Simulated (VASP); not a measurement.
# Fe in VASP: further runs

The runs below take Fe through single point, with LDA.

All numbers are computed with VASP 6.6.1; they aren't measurements. Logs are shortened: lines on timing, memory, paths and dates and some standing lists are left out, and cuts for length are marked.

### Step 1. The cell of the first run

Symmetry: P6_3/mmc, No. 194, hexagonal system. The conventional cell has a = 2.347 Å, b = 2.347 Å, c = 3.797 Å, α = 90.00°, β = 90.00°, γ = 120.00°. Within 3.1 Å of Fe (site symmetry -6m2) lie 12 Fe at 2.33 to 2.35 Å.

This isn't the form of Fe at room conditions, which is bcc.

### Step 2. Single point, LDA, collinear spin, ferromagnetic start

Input file INCAR:

```
SYSTEM = Fe
PREC = Accurate
ENCUT = 520
EDIFF = 1E-6
ISMEAR = -1
SIGMA = 0.1
LREAL = .FALSE.
LASPH = .TRUE.
NELM = 150
ALGO = Normal
ISIF = 2
LWAVE = .FALSE.
LCHARG = .FALSE.
ISPIN = 2
MAGMOM = 3.5 3.5
LORBIT = 11
LMAXMIX = 4
NBANDS = 19
```

Input file KPOINTS:

```
regular mesh
0
G
  14 14 8
  0 0 0
```

Input file POSCAR:

```
Fe
1.0
    2.3470000000      0.0000000000      0.0000000000
   -1.1735000000      2.0325620000      0.0000000000
    0.0000000000      0.0000000000      3.7970000000
Fe
2
Direct
    0.3333333333      0.6666666667      0.2500000000
    0.6666666667      0.3333333333      0.7500000000
```

Potentials or basis: VASP PAW LDA potentials, release 64 (Fe).

Command:

```console
cat potpaw_LDA.64/Fe/POTCAR > POTCAR
mpirun -np 1 vasp_std > vasp.out
```

OUTCAR:

```text
SYSTEM = Fe
   PREC = Accurate
   ENCUT = 520
   EDIFF = 1E-6
   ISMEAR = -1
   LREAL = .FALSE.
   LASPH = .TRUE.
   NELM = 150
   ISIF = 2
   ISPIN = 2
   LORBIT = 11

 ion  position               nearest neighbor table
   1  0.333  0.667  0.250-   2 2.33   2 2.33   2 2.33   2 2.33   2 2.33   2 2.33
   2  0.667  0.333  0.750-   1 2.33   1 2.33   1 2.33   1 2.33   1 2.33   1 2.33

  LATTYP: Found a hexagonal cell.
 ALAT       =     2.3470000000
 C/A-ratio  =     1.6178099702

  Lattice vectors:

 A1 = (   2.3470000000,   0.0000000000,   0.0000000000)
 A2 = (  -1.1735000000,   2.0325620000,   0.0000000000)
 A3 = (   0.0000000000,   0.0000000000,   3.7970000000)

Analysis of symmetry for initial positions (statically):
=====================================================================
 Subroutine PRICEL returns:
 Original cell was already a primitive cell.

 Routine SETGRP: Setting up the symmetry group for a
 hexagonal supercell.

 Subroutine GETGRP returns: Found 24 space group operations
 (whereof 12 operations were pure point group operations)
 out of a pool of 24 trial point group operations.

The static configuration has the point symmetry D_3d.
 The point group associated with its full space group is D_6h.

Analysis of symmetry for dynamics (positions and initial velocities):
=====================================================================
 Subroutine PRICEL returns:
 Original cell was already a primitive cell.

 Routine SETGRP: Setting up the symmetry group for a
 hexagonal supercell.

 Subroutine GETGRP returns: Found 24 space group operations
 (whereof 12 operations were pure point group operations)
 out of a pool of 24 trial point group operations.

The dynamic configuration has the point symmetry D_3d.
 The point group associated with its full space group is D_6h.

Analysis of structural, dynamic, and magnetic symmetry:
=====================================================================
 Subroutine PRICEL returns:
 Original cell was already a primitive cell.

 Routine SETGRP: Setting up the symmetry group for a
 hexagonal supercell.

 Subroutine GETGRP returns: Found 24 space group operations
 (whereof 12 operations were pure point group operations)
 out of a pool of 24 trial point group operations.

The overall configuration has the point symmetry D_3d.
 The point group associated with its full space group is D_6h.

 Subroutine INISYM returns: Found 24 space group operations
 (whereof 12 operations are pure point group operations),
 and found     1 'primitive' translations

----------------------------------------------------------------------------------------

                                     Primitive cell

  volume of cell :      18.1133

  direct lattice vectors                    reciprocal lattice vectors
     2.347000000  0.000000000  0.000000000     0.426075841  0.245994956  0.000000000
    -1.173500000  2.032562000  0.000000000     0.000000000  0.491989912  0.000000000
     0.000000000  0.000000000  3.797000000     0.000000000  0.000000000  0.263365815

  length of vectors
     2.347000000  2.347000327  3.797000000     0.491989981  0.491989912  0.263365815

  position of ions in fractional coordinates (direct lattice)
     0.333333333  0.666666667  0.250000000
     0.666666667  0.333333333  0.750000000

  ion indices of the primitive-cell ions
   primitive index   ion index
                 1           1
                 2           2

----------------------------------------------------------------------------------------

 KPOINTS: regular mesh

Automatic generation of k-mesh.
 Grid dimensions read from file:
 generate k-points for:   14   14    8

 Generating k-lattice:

  Cartesian coordinates                     Fractional coordinates (reciprocal lattice)
     0.030433989  0.017571068  0.000000000     0.071428571  0.000000000  0.000000000
     0.000000000  0.035142137  0.000000000     0.000000000  0.071428571  0.000000000
     0.000000000  0.000000000  0.032920727     0.000000000  0.000000000  0.125000000

  Length of vectors
     0.035142141  0.035142137  0.032920727

  Shift w.r.t. Gamma in fractional coordinates (k-lattice)
     0.000000000  0.000000000  0.000000000

 Subroutine IBZKPT returns following result:
 ===========================================

 Found    120 irreducible k-points:

 Following reciprocal coordinates:
            Coordinates               Weight
  0.000000  0.000000  0.000000      1.000000
  0.071429  0.000000  0.000000      6.000000
  0.142857  0.000000  0.000000      6.000000
  0.214286  0.000000  0.000000      6.000000
  0.285714  0.000000  0.000000      6.000000
  0.357143 -0.000000  0.000000      6.000000
[... 16 lines left out ...]
  0.285714  0.285714  0.000000      6.000000
  0.357143  0.285714  0.000000      6.000000
 [... further k-points ...]
   k-points           NKPTS =    120   k-points in BZ     NKDIM =    120   number of bands    NBANDS=     19
   number of dos      NEDOS =    301   number of ions     NIONS =      2
   total plane-waves  NPLWV =   9072
   dimension x,y,z NGX =    18 NGY =   18 NGZ =   28
   dimension x,y,z NGXF=    36 NGYF=   36 NGZF=   56
   ions per type =               2
   NGX,Y,Z   is equivalent  to a cutoff of  12.75, 12.75, 12.26 a.u.
   NGXF,Y,Z  is equivalent  to a cutoff of  25.50, 25.50, 24.52 a.u.
 SYSTEM =  Fe
   PREC   = accura    normal or accurate (medium, high low for compatibility)
   ISTART =      0    job   : 0-new  1-cont  2-samecut
   ICHARG =      2    charge: 1-file 2-atom 10-const
   ISPIN  =      2    spin polarized calculation?
   LNONCOLLINEAR =      F non collinear calculations
   LSORBIT =      F    spin-orbit coupling
   LASPH  =      T    aspherical Exc in radial PAW
   ENCUT  =  520.0 eV  38.22 Ry    6.18 a.u.   4.36  4.36  7.06*2*pi/ulx,y,z
   NELM   =    150;   NELMIN=  2; NELMDL= -5     # of ELM steps
   EDIFF  = 0.1E-05   stopping-criterion for ELM
   LREAL  =      F    real-space projection
   EDIFFG = 0.1E-04   stopping-criterion for IOM
   NSW    =      0    number of steps for IOM
   IBRION =     -1    ionic relax: 0-MD 1-quasi-New 2-CG
   NFREE  =      0    steps in history (QN), initial steepest desc. (CG)
   ISIF   =      2    stress and relaxation
   ISYM   =      2    0-nonsym 1-usesym 2-fastsym
   POTIM  = 0.5000    time-step for ionic-motion
   TEBEG  =    0.0;   TEEND  =   0.0 temperature during run
   PSTRESS=    0.0 pullay stress
   NELECT =      16.0000    total number of electrons
   NUPDOWN=      -1.0000    fix difference up-down
   EMIN   =  10.00;   EMAX   =-10.00  energy-range for DOS
   EFERMI =   0.00;   METHOD = LEGACY
   ISMEAR =    -1;   SIGMA  =   0.10  broadening in eV -4-tet -1-fermi 0-gaus
   EFERMI_NEDOS =   21; number of points for ismear=-14 and -15
   IALGO  =     38    algorithm
   IMIX   =      4    mixing-type and parameters
     AMIX     =   0.40;   BMIX     =  1.00
     AMIX_MAG =   1.60;   BMIX_MAG =  1.00
  volume/ion in A,a.u.               =       9.06        61.12
  Fermi-wavevector in a.u.,A,eV,Ry     =   1.570781  2.968346 33.570378  2.467353
  Thomas-Fermi vector in A             =   2.672463
   LORBIT       =     11    0 simple, 1 ext, 2 COOP (PROOUT), +10 PAW based schemes
   GGA     = CA    functional components
   LHFCALC =     F    Hartree Fock is set to
   AEXX    =    0.0000 exact exchange contribution
   IVDW    =     0    specifies the selected vdW correction
   LEPSILON=     F    determine dielectric tensor
   LRPA    =     F    only Hartree local field effects (RPA)
 spin polarized calculation
  energy-cutoff  :      520.00
  volume of cell :       18.11
 maximum number of plane-waves:       513
 NGX is ok and might be reduce to    18
   NGX =  9   NGY =  9   NGZ = 15

 number of electron      15.9999994 magnetization       0.0004531

 number of electron      15.9999994 magnetization      -0.0004626

 Free energy of the ion-electron system (eV)
  ---------------------------------------------------
  ext. energy  EPLUGINS =         0.00000000
  ---------------------------------------------------
  free energy    TOTEN  =       -18.78979907 eV

  energy without entropy =      -18.71450776  energy(sigma->0) =      -18.75215341

 E-fermi :   8.2085     XC(G=0): -14.7710

 val. band max:        8.2083989740   @ k =   0.1429   0.1429   0.1250
 cond. band min:       8.2085648776   @ k =   0.1429   0.1429   0.1250
 fundamental gap:      0.0001659036
 Fermi energy:         8.2085403286

 spin component 1

 k-point     1 :       0.0000    0.0000    0.0000
  band No.  band energies     occupation
      1      -1.3326      1.00000
      2       2.5192      1.00000
      3       6.2096      1.00000
      4       6.2493      1.00000
      5       6.2493      1.00000
      6       6.7685      1.00000
[... 11 lines left out ...]
     18      37.1177      0.00000
     19      37.9139      0.00000

 k-point     2 :       0.0714    0.0000    0.0000
  band No.  band energies     occupation
      1      -1.1201      1.00000
      2       2.6656      1.00000
      3       5.9212      1.00000
      4       6.3791      1.00000
      5       6.4895      1.00000
      6       6.7011      1.00000
[... 11 lines left out ...]
     18      36.7472      0.00000
     19      38.5222      0.00000

 k-point     3 :       0.1429    0.0000    0.0000
  band No.  band energies     occupation
      1      -0.5060      1.00000
      2       3.0484      1.00000
      3       5.5380      1.00000
      4       6.1210      1.00000
      5       6.4677      1.00000
      6       6.7534      1.00000
[... 11 lines left out ...]
     18      35.8538      0.00000
     19      37.6457      0.00000

 k-point     4 :       0.2143    0.0000    0.0000
  band No.  band energies     occupation
      1       0.4302      1.00000
      2       3.4576      1.00000
      3       5.1315      1.00000
      4       5.2013      1.00000
      5       6.2749      1.00000
      6       6.7343      1.00000
[... 407 lines left out ...]
     18      28.1500      0.00000
     19      31.0432      0.00000

 k-point    23 :       0.2857    0.2857    0.0000
  band No.  band energies     occupation
      1       3.4910      1.00000
      2       3.9999      1.00000
      3       4.2615      1.00000
      4       4.4538      1.00000
      5       5.6652      1.00000
      6       6.0970      1.00000
[... 11 lines left out ...]
     18      28.3652      0.00000
     19      29.3498      0.00000

 k-point    24 :       0.3571    0.2857    0.0000
  band No.  band energies     occupation
      1       3.4647      1.00000
      2       4.1386      1.00000
      3       4.1559      1.00000
      4       4.6200      1.00000
      5       5.7377      1.00000
      6       5.9126      1.00000
[... 11 lines left out ...]
     18      27.5026      0.00000
     19      28.8617      0.00000

 [... further k-points ...]

 spin component 2

 k-point     1 :       0.0000    0.0000    0.0000
  band No.  band energies     occupation
      1      -1.3327      1.00000
      2       2.5191      1.00000
      3       6.2095      1.00000
      4       6.2491      1.00000
      5       6.2491      1.00000
      6       6.7684      1.00000
[... 11 lines left out ...]
     18      37.1177      0.00000
     19      37.9138      0.00000

 k-point     2 :       0.0714    0.0000    0.0000
  band No.  band energies     occupation
      1      -1.1202      1.00000
      2       2.6656      1.00000
      3       5.9211      1.00000
      4       6.3790      1.00000
      5       6.4894      1.00000
      6       6.7010      1.00000
[... 11 lines left out ...]
     18      36.7472      0.00000
     19      38.5220      0.00000

 k-point     3 :       0.1429    0.0000    0.0000
  band No.  band energies     occupation
      1      -0.5060      1.00000
      2       3.0483      1.00000
      3       5.5379      1.00000
      4       6.1209      1.00000
      5       6.4676      1.00000
      6       6.7532      1.00000
[... 11 lines left out ...]
     18      35.8537      0.00000
     19      37.6456      0.00000

 k-point     4 :       0.2143    0.0000    0.0000
  band No.  band energies     occupation
      1       0.4301      1.00000
      2       3.4576      1.00000
      3       5.1313      1.00000
      4       5.2012      1.00000
      5       6.2748      1.00000
      6       6.7341      1.00000
[... 407 lines left out ...]
     18      28.1499      0.00000
     19      31.0432      0.00000

 k-point    23 :       0.2857    0.2857    0.0000
  band No.  band energies     occupation
      1       3.4908      1.00000
      2       3.9998      1.00000
      3       4.2614      1.00000
      4       4.4537      1.00000
      5       5.6651      1.00000
      6       6.0968      1.00000
[... 11 lines left out ...]
     18      28.3651      0.00000
     19      29.3498      0.00000

 k-point    24 :       0.3571    0.2857    0.0000
  band No.  band energies     occupation
      1       3.4645      1.00000
      2       4.1385      1.00000
      3       4.1558      1.00000
      4       4.6199      1.00000
      5       5.7375      1.00000
      6       5.9125      1.00000
[... 11 lines left out ...]
     18      27.5026      0.00000
     19      28.8617      0.00000

 [... further k-points ...]
[... 5 lines left out ...]
  --------------------------------------------------------------------------------------
  -------------------------------------------------------------------------------------
  Total        2.8533290      2.8533301      1.3441910      0.0000000      0.0000000      0.0000000
  in kB      252.3858190    252.3859127    118.8978747      0.0000000      0.0000000      0.0000000
  external PRESSURE =     207.8898688 kB  Pullay stress =       0.0000000 kB

 VOLUME and BASIS-vectors are now :
 -----------------------------------------------------------------------------
  energy-cutoff  :      520.00
  volume of cell :       18.11
      direct lattice vectors                 reciprocal lattice vectors
     2.347000000  0.000000000  0.000000000     0.426075841  0.245994956  0.000000000
    -1.173500000  2.032562000  0.000000000     0.000000000  0.491989912  0.000000000
     0.000000000  0.000000000  3.797000000     0.000000000  0.000000000  0.263365815

 POSITION                                       TOTAL-FORCE (eV/Angst)
 -----------------------------------------------------------------------------------
     -0.00000      1.35504      0.94925        -0.000000     -0.000000      0.000000
      1.17350      0.67752      2.84775         0.000000      0.000000      0.000000
 -----------------------------------------------------------------------------------
    total drift:                                0.000000     -0.000000     -0.000000

  FREE ENERGIE OF THE ION-ELECTRON SYSTEM (eV)
  ---------------------------------------------------
  free  energy   TOTEN  =       -18.7897990671 eV

  energy  without entropy=      -18.7145077625  energy(sigma->0) =      -18.75215341

 total charge

# of ion       s       p       d       tot
------------------------------------------
    1        0.600   0.762   6.488   7.849
    2        0.600   0.762   6.488   7.849
--------------------------------------------------
tot          1.199   1.524  12.975  15.698

 magnetization (x)

# of ion       s       p       d       tot
------------------------------------------
    1        0.000   0.000  -0.000  -0.000
    2        0.000   0.000  -0.000  -0.000
--------------------------------------------------
tot          0.000   0.000  -0.000  -0.000
```

Run time: 43 s. Hardware: 1 thread of Intel Xeon Platinum 8488C (Sapphire Rapids), shared host; peak memory 0.17 GiB.

Results:

```
Free energy                                           : -18.7898 eV
Pressure                                              : 20.8 GPa
Band gap on the k mesh                                : zero (filled and empty bands overlap)
Net moment                                            : 0.00 μB per cell
Valence electrons inside the program's atomic spheres : Fe 7.85
```

Caveat: the stress differs along the axes, from 12 to 25 GPa; the moments typed at the start vanished in this run.

### Step 3. Single point, LDA, collinear spin, ferromagnetic start

This run uses another cell than the first one, of 9.56 Å³/atom.

Input file INCAR:

```
SYSTEM = Fe
ALGO     = Normal         ! electronic algorithm
EDIFF    = 1E-6           ! SCF threshold, eV
ENCUT    = 520            ! plane-wave cutoff, eV
GGA      = CA             ! functional
ISIF     = 2              ! what is computed and relaxed
ISMEAR   = -1             ! smearing method
ISPIN    = 2              ! spin polarisation
LASPH    = .True.         ! aspherical terms in the spheres
LCHARG   = .False.        ! write CHGCAR
LMAXMIX  = 4              ! l up to which the mixer works
LORBIT   = 11             ! projections on sites
LREAL    = .False.        ! projectors in reciprocal space
LWAVE    = .False.        ! write WAVECAR
MAGMOM   = 3.5 3.5        ! initial moments
NBANDS   = 19             ! bands
NELM     = 150            ! most SCF steps
PREC     = Accurate       ! precision mode
SIGMA    = 0.1            ! smearing width, eV
```

Input file KPOINTS:

```
k-points
0
Gamma
  14 14 8
  0 0 0
```

Input file POSCAR:

```
Fe
1.0
    2.3807517621     -0.0074000010      0.0000000000
   -1.1967844699      2.0878517288      0.0000000000
    0.0000000000      0.0000000000      3.8516221854
Fe
2
Direct
    0.3345275702      0.6678556862      0.2500000000
    0.6654724298      0.3321443138      0.7500000000
```

Potentials or basis: VASP PAW LDA potentials, release 64 (Fe).

Command:

```console
cat potpaw_LDA.64/Fe/POTCAR > POTCAR
mpirun -np 1 vasp_std > vasp.out
```

Run time: 3 min. Hardware: 1 thread of Intel Xeon Platinum 8488C (Sapphire Rapids), shared host; peak memory 0.33 GiB.

Results (log left out):

- Free energy: -18.8531 eV
- Pressure: -0.3 GPa
- Band gap on the k mesh: zero (filled and empty bands overlap)
- Net moment: 0.00 μB per cell
- Valence electrons inside the program's atomic spheres: Fe 7.69

Stress tensor (GPa, compression positive):
```
 5.11  1.28  0.00
 1.28  0.54  0.00
 0.00  0.00 -6.43
```

Levels at points of the mesh, in eV from the Fermi level:
Spin up:
```tsv
k point	band 6	band 7	band 8	band 9	band 10	band 11
(0.00, 0.00, 0.00)	-1.40	-1.25	-0.87	-0.80	0.41	0.79
(0.50, 0.00, 0.00)	-1.70	-1.18	1.00	1.15	1.22	3.01
(0.00, 0.50, 0.00)	-1.76	-1.29	0.96	1.17	1.19	2.95
(0.50, 0.50, 0.00)	-1.73	-1.24	0.97	1.16	1.20	2.98
(0.00, 0.00, 0.50)	-1.98	-1.83	-1.83	0.33	0.33	0.38
(0.50, 0.00, 0.50)	-0.70	0.17	0.17	1.13	1.13	2.80
(0.00, 0.50, 0.50)	-0.62	0.15	0.15	1.10	1.10	2.63
(0.50, 0.50, 0.50)	-0.66	0.16	0.16	1.11	1.11	2.72
```
Spin down:
```tsv
k point	band 4	band 5	band 6	band 7	band 8	band 9	band 10	band 11	band 12	band 13
(0.00, 0.00, 0.00)	-1.81	-1.72	-1.40	-1.25	-0.87	-0.80	0.41	0.79	0.79	9.21
(0.50, 0.00, 0.00)	-2.12	-2.00	-1.70	-1.18	1.00	1.15	1.22	3.01	5.40	11.82
(0.00, 0.50, 0.00)	-2.13	-2.00	-1.76	-1.29	0.96	1.17	1.19	2.95	5.20	11.70
(0.50, 0.50, 0.00)	-2.06	-2.06	-1.73	-1.24	0.98	1.16	1.20	2.98	5.30	11.76
(0.00, 0.00, 0.50)	-2.34	-1.98	-1.98	-1.83	-1.83	0.33	0.33	0.38	0.38	17.55
(0.50, 0.00, 0.50)	-3.50	-0.70	-0.70	0.17	0.17	1.13	1.13	2.80	2.80	10.05
(0.00, 0.50, 0.50)	-3.51	-0.62	-0.62	0.15	0.15	1.10	1.10	2.63	2.63	9.88
(0.50, 0.50, 0.50)	-3.51	-0.66	-0.66	0.16	0.16	1.11	1.11	2.72	2.72	9.97
```

Caveat: the stress differs along the axes, from -6 to 5 GPa; the moments typed at the start vanished in this run.
